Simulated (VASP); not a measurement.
# KNa2BO3 in VASP: single point with PBE

Aim: the single point of KNa2BO3 with PBE.

Everything below comes from runs of VASP 6.6.1. Logs are shortened: lines on timing, memory, paths and dates and some standing lists are left out, and cuts for length are marked.

### 1 The cell of the first run

The cell holds a slab with vacuum, 14 atoms: a = 5.585 Å, b = 5.610 Å, c = 13.274 Å, α = 90.00°, β = 90.00°, γ = 90.04°.

### 2 Single point, PBE

INCAR

```
ALGO     = Normal         # electronic algorithm
EDIFF    = 1E-6           # SCF threshold, eV
ENCUT    = 520            # plane-wave cutoff, eV
GGA      = PE             # functional
GGA_COMPAT= False        
ISIF     = 2              # what is computed and relaxed
ISMEAR   = -1             # smearing method
LASPH    = True           # aspherical terms in the spheres
LCHARG   = False          # write CHGCAR
LREAL    = False          # projectors in reciprocal space
LWAVE    = False          # write WAVECAR
NBANDS   = 57             # bands
NELM     = 120            # most SCF steps
NELMDL   = -8           
PREC     = Accurate       # precision mode
SIGMA    = 0.1            # smearing width, eV
```

KPOINTS

```
Automatic mesh
0
Gamma
  3 3 1
  0.5 0.5 0
```

POSCAR

```
KNa2BO3
1.0
    5.5848980000      0.0000000000      0.0000000000
   -0.0038580000      5.6102640000      0.0000000000
    0.0000000000      0.0000000000     13.2735540000
O Na K B
6 4 2 2
Direct
    0.9410180000      0.7612010000      0.4101780000
    0.0429090000      0.2539280000      0.1779590000
    0.3235730000      0.9594890000      0.4091380000
    0.3159260000      0.5463490000      0.4020680000
    0.6259350000      0.0522290000      0.1703030000
    0.6184710000      0.4883350000      0.1780300000
    0.6197800000      0.7384720000      0.0563000000
    0.6095710000      0.7641220000      0.3042080000
    0.3355660000      0.2653200000      0.2853020000
    0.3658990000      0.2477190000      0.0705710000
    0.0693330000      0.7663250000      0.1796600000
    0.8919370000      0.2974760000      0.4080330000
    0.1669250000      0.7830340000      0.4090710000
    0.7908600000      0.2570870000      0.1764210000
```

Potentials or basis: VASP PAW PBE potentials, release 64 (O, Na_pv, K_sv, B).

Command:

```sh
> cat potpaw_PBE.64/O/POTCAR potpaw_PBE.64/Na_pv/POTCAR potpaw_PBE.64/K_sv/POTCAR potpaw_PBE.64/B/POTCAR > POTCAR
> mpirun -np 1 vasp_std > vasp.out
```

OUTCAR:

```text
EDIFF = 1E-6
   ENCUT = 520
   GGA = PE
   ISIF = 2
   ISMEAR = -1
   LASPH = True
   LREAL = False
   NELM = 120
   NELMDL = -8
   PREC = Accurate

 ion  position               nearest neighbor table
   1  0.941  0.761  0.410-  13 1.27   8 2.32  12 2.62
   2  0.043  0.254  0.178-  14 1.41   9 2.17  10 2.30  11 2.74  11 2.88
   3  0.324  0.959  0.409-  13 1.32   9 2.38
   4  0.316  0.546  0.402-  13 1.57   9 2.21  12 2.75
   5  0.626  0.052  0.170-  14 1.47  10 2.25   7 2.32
   6  0.618  0.488  0.178-  14 1.62   7 2.14   8 2.28
   7  0.620  0.738  0.056-   6 2.14   5 2.32  11 3.00
   8  0.610  0.764  0.304-   6 2.28   1 2.32  11 3.05
   9  0.336  0.265  0.285-   2 2.17   4 2.21   3 2.38  12 2.97
  10  0.366  0.248  0.071-   5 2.25   2 2.30
  11  0.069  0.766  0.180-   2 2.74   2 2.88   7 3.00   8 3.05
  12  0.892  0.297  0.408-   1 2.62   4 2.75   9 2.97
  13  0.167  0.783  0.409-   1 1.27   3 1.32   4 1.57
  14  0.791  0.257  0.176-   2 1.41   5 1.47   6 1.62

  LATTYP: Found a simple monoclinic cell.
 ALAT       =     5.5848980000
 B/A-ratio  =     2.3766869153
 C/A-ratio  =     1.0045421289
 COS(beta)  =    -0.0006876680

  Lattice vectors:

 A1 = (   5.5848980000,   0.0000000000,   0.0000000000)
 A2 = (   0.0000000000,   0.0000000000, -13.2735540000)
 A3 = (  -0.0038580000,   5.6102640000,   0.0000000000)

Analysis of symmetry for initial positions (statically):
=====================================================================
 Subroutine PRICEL returns:
 Original cell was already a primitive cell.

 Routine SETGRP: Setting up the symmetry group for a
 simple monoclinic supercell.

 Subroutine GETGRP returns: Found  1 space group operations
 (whereof  1 operations were pure point group operations)
 out of a pool of  4 trial point group operations.

The static configuration has the point symmetry C_1 .

Analysis of symmetry for dynamics (positions and initial velocities):
=====================================================================
 Subroutine PRICEL returns:
 Original cell was already a primitive cell.

 Routine SETGRP: Setting up the symmetry group for a
 simple monoclinic supercell.

 Subroutine GETGRP returns: Found  1 space group operations
[... 117 lines left out ...]
   PSTRESS=    0.0 pullay stress
   NELECT =      88.0000    total number of electrons
   NUPDOWN=      -1.0000    fix difference up-down
   EMIN   =  10.00;   EMAX   =-10.00  energy-range for DOS
   EFERMI =   0.00;   METHOD = LEGACY
   ISMEAR =    -1;   SIGMA  =   0.10  broadening in eV -4-tet -1-fermi 0-gaus
   EFERMI_NEDOS =   21; number of points for ismear=-14 and -15
   IALGO  =     38    algorithm
   IMIX   =      4    mixing-type and parameters
     AMIX     =   0.40;   BMIX     =  1.00
     AMIX_MAG =   1.60;   BMIX_MAG =  1.00
  volume/ion in A,a.u.               =      29.71       200.47
  Fermi-wavevector in a.u.,A,eV,Ry     =   0.975530  1.843484 12.948094  0.951658
  Thomas-Fermi vector in A             =   2.106076
   LORBIT       =      0    0 simple, 1 ext, 2 COOP (PROOUT), +10 PAW based schemes
   GGA     = PE    functional components
   LHFCALC =     F    Hartree Fock is set to
   AEXX    =    0.0000 exact exchange contribution
   IVDW    =     0    specifies the selected vdW correction
   LEPSILON=     F    determine dielectric tensor
   LRPA    =     F    only Hartree local field effects (RPA)
 non-spin polarized calculation
  energy-cutoff  :      520.00
  volume of cell :      415.90
 maximum number of plane-waves:     11224
 NGX is ok and might be reduce to    42
   NGX = 21   NGY = 21   NGZ = 49

 number of electron      87.9999979 magnetization

 Free energy of the ion-electron system (eV)
  ---------------------------------------------------
  ext. energy  EPLUGINS =         0.00000000
  ---------------------------------------------------
  free energy    TOTEN  =       -72.69815671 eV

  energy without entropy =      -72.53226496  energy(sigma->0) =      -72.61521084

 E-fermi :  -1.1374     XC(G=0):  -5.3675

 val. band max:       -1.1716755795   @ k =  -0.1667   0.1667   0.0000
 cond. band min:      -1.1154538421   @ k =   0.5000   0.1667   0.0000
 fundamental gap:      0.0562217374
 Fermi energy:        -1.1374429355

 k-point     1 :       0.1667    0.1667    0.0000
  band No.  band energies     occupation
      1     -32.0788      2.00000
      2     -30.6090      2.00000
      3     -26.0494      2.00000
      4     -25.9319      2.00000
      5     -25.9176      2.00000
      6     -25.6778      2.00000
[... 284 lines left out ...]
     55       4.5448      0.00000
     56       4.6856      0.00000
 [bands above 56 left out]

------------------------ aborting loop because EDIFF is reached ----------------------------------------

  FORCE on cell =-STRESS in cart. coord.  units (eV):
  Direction    XX          YY          ZZ          XY          YZ          ZX
  --------------------------------------------------------------------------------------
  -------------------------------------------------------------------------------------
  Total       -0.9707418     -1.0962599     -0.0324635      3.6235858     -0.2713949     -0.0702339
  in kB       -3.7396292     -4.2231679     -0.1250604     13.9592913     -1.0455061     -0.2705648
  external PRESSURE =      -2.6959525 kB  Pullay stress =       0.0000000 kB

 VOLUME and BASIS-vectors are now :
 -----------------------------------------------------------------------------
  energy-cutoff  :      520.00
  volume of cell :      415.90
      direct lattice vectors                 reciprocal lattice vectors
     5.584898000  0.000000000  0.000000000     0.179054300  0.000123130  0.000000000
    -0.003858000  5.610264000  0.000000000     0.000000000  0.178244731  0.000000000
     0.000000000  0.000000000 13.273554000     0.000000000  0.000000000  0.075337773

 POSITION                                       TOTAL-FORCE (eV/Angst)
 -----------------------------------------------------------------------------------
      5.25255      4.27054      5.44452        -4.245212      0.408932     -0.660785
      0.23866      1.42460      2.36215        -2.854207      0.245882     -0.385247
      1.80342      5.38299      5.43072         0.688153      2.159687     -0.738176
      1.76231      3.06516      5.33687        -1.022239      1.457383     -0.426275
      3.49558      0.29302      2.26053         2.230159      0.911694     -0.061595
      3.45221      2.73969      2.36309         2.720438     -2.308954     -0.275985
      3.45856      4.14302      0.74730         0.094616      0.402120     -0.223995
      3.40144      4.28693      4.03792        -0.164035      0.078695      0.933382
      1.87308      1.48852      3.78697         0.694271     -0.125893      0.591781
      2.04255      1.38977      0.93673        -0.210138      0.184269      0.114222
      0.38426      4.29929      2.38473         0.098945     -0.175638      0.646103
      4.98023      1.66892      5.41605        -0.180081     -0.231332      0.833904
      0.92924      4.39303      5.42983         4.503186     -3.494415      0.256352
      4.41588      1.44233      2.34173        -2.353857      0.487571     -0.603687
 -----------------------------------------------------------------------------------
    total drift:                                0.001589      0.001653     -0.000029

  FREE ENERGIE OF THE ION-ELECTRON SYSTEM (eV)
  ---------------------------------------------------
  free  energy   TOTEN  =       -72.6981567128 eV

  energy  without entropy=      -72.5322649632  energy(sigma->0) =      -72.61521084
```

It took 4 min on 1 thread of Intel Xeon 8481C, shared host; peak memory 0.46 GiB.

What came out:

```yaml
Free_energy: -72.6982 eV
Largest_force: 5.706 eV/Å
Band_gap_on_the_k_mesh: zero (bands 44 and 45 overlap by 0.06 eV)
```

Forces on the atoms (eV/Å):
```
O   -4.245  0.409 -0.661
O   -2.854  0.246 -0.385
O    0.688  2.160 -0.738
O   -1.022  1.457 -0.426
O    2.230  0.912 -0.062
O    2.720 -2.309 -0.276
Na   0.095  0.402 -0.224
Na  -0.164  0.079  0.933
Na   0.694 -0.126  0.592
Na  -0.210  0.184  0.114
K    0.099 -0.176  0.646
K   -0.180 -0.231  0.834
B    4.503 -3.494  0.256
B   -2.354  0.488 -0.604
```

Levels at points of the mesh, in eV from the Fermi level:
| k point | band 41 | band 42 | band 43 | band 44 | band 45 | band 46 | band 47 | band 48 |
| --- | --- | --- | --- | --- | --- | --- | --- | --- |
| (0.50, 0.50, 0.00) | -1.35 | -1.03 | -0.69 | -0.19 | 1.26 | 1.90 | 2.02 | 2.61 |

Caveat: the k points lie up to 0.38 Å⁻¹ apart; there is no dipole correction, which matters where the two faces differ.

The gap in the log of VASP goes by the Fermi energy; the results here count the filled bands.